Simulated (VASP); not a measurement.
Here is a VASP 6.6.1 calculation.

Contents of INCAR:

```
SYSTEM = Co2Si8Pt
ALGO = Normal ; EDIFF = 1E-7
EDIFFG = -0.02 ; ENCUT = 520
GGA = PE ; GGA_COMPAT = .False.
IBRION = 2 ; ISIF = 2
ISMEAR = -1 ; LASPH = .True.
LCHARG = .False. ; LREAL = .False.
LWAVE = .False. ; NELM = 120
NELMIN = 4 ; NSW = 90
PREC = Accurate ; SIGMA = 1.0
```

KPOINTS

```
k-points
0
Gamma
  3 3 3
  0 0 0
```

POSCAR

```
Co2Si8Pt
1.0
    5.5811669200      0.0000000000      0.0000000000
    0.0000000000      5.5811669200      0.0000000000
    0.0000000000      0.0000000000      5.5811669200
Pt Co Si
1 2 8
Direct
   -0.5000000000     -0.5000000000      0.0000000000
   -0.0099530800      0.4901140800      0.4999287400
    0.4891719300     -0.0113622600      0.4999323300
    0.2604775200      0.2607096400      0.7508983400
    0.2500000000      0.7500000000      0.2500000000
    0.7500000000      0.2500000000      0.2500000000
    0.7500000000      0.7500000000      0.7500000000
    0.2603036300      0.2605385500      0.2492405800
    0.2500000000      0.7500000000      0.7500000000
    0.7500000000      0.2500000000      0.7500000000
    0.7500000000      0.7500000000      0.2500000000
```

Potentials or basis: VASP PAW PBE potentials, release 64 (Pt, Co, Si).

Run with:

```console
$ cat potpaw_PBE.64/Pt/POTCAR potpaw_PBE.64/Co/POTCAR potpaw_PBE.64/Si/POTCAR > POTCAR
$ mpirun -np 1 vasp_std > vasp.out
```

Question: Predict the band gap on the k mesh.

Answer: Zero (bands 30 and 31 overlap by 0.60 eV).

Question: What does it give for the energy gained by relaxing?

Answer: 110.5 meV/atom.

Stress tensor (GPa, compression positive):
```
-0.03 -0.16  0.00
-0.16 -0.03  0.00
 0.00  0.00 -1.02
```

Caveat: the k points lie up to 0.38 Å⁻¹ apart, too coarse for converged energies and pressures of a metal; the highest band is partly filled, so the run has too few bands; so wide a smearing shifts energies and pressures; spin-orbit coupling is left out, which moves the levels of the heavy elements. Spin polarisation is off, so any magnetic state and its effect on volume and gap are missing.

Run time: the PBE relaxation behind this (11 atoms in its input) took 39 min (wall time) on one MPI rank of Intel Xeon 8259CL. The host was shared with other jobs, which can slow a run.
